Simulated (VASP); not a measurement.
## Ir: single point with PBE

Crystal: Ir.

```
Ir
1.0
    -1.55530    1.55530    1.55530
     1.55530   -1.55530    1.55530
     1.55530    1.55530   -1.55530
Ir
1
Direct
  0.00000 0.00000 0.00000
```

This isn't the form of Ir at room conditions, which is fcc.

```yaml
Program: VASP 6.6.1
Task: single point
Functional: PBE
Potentials_or_basis: VASP PAW PBE potentials, release 64 (Ir)
Cutoff: 500 eV
k_mesh: 10 × 10 × 10
Occupations: gaussian, width 0.1 eV
Spin: no spin polarisation
```

* Pressure: 0.3 GPa
* Band gap on the k mesh: zero (an odd number of electrons rules out a gap without spin polarisation)

Levels at points of the mesh, in eV from the Fermi level:
```
           k point  band 2  band 3  band 4  band 5  band 6  band 7  band 8  band 9
(0.00, 0.00, 0.00)   -3.41   -3.41   -3.41   -0.50   -0.50   16.92   16.92   16.92
(0.50, 0.00, 0.00)   -5.14   -0.68   -0.04   -0.01    2.12    7.61   13.04   16.57
(0.50, 0.50, 0.50)   -6.66    1.46    1.46    1.46    7.80    7.80    7.80   14.16
```

Wall time 7.9 s on 1 thread of Intel Xeon 8481C (shared host), peak memory 0.13 GiB.

Caveat: spin-orbit coupling is left out, which moves the levels of the heavy elements.
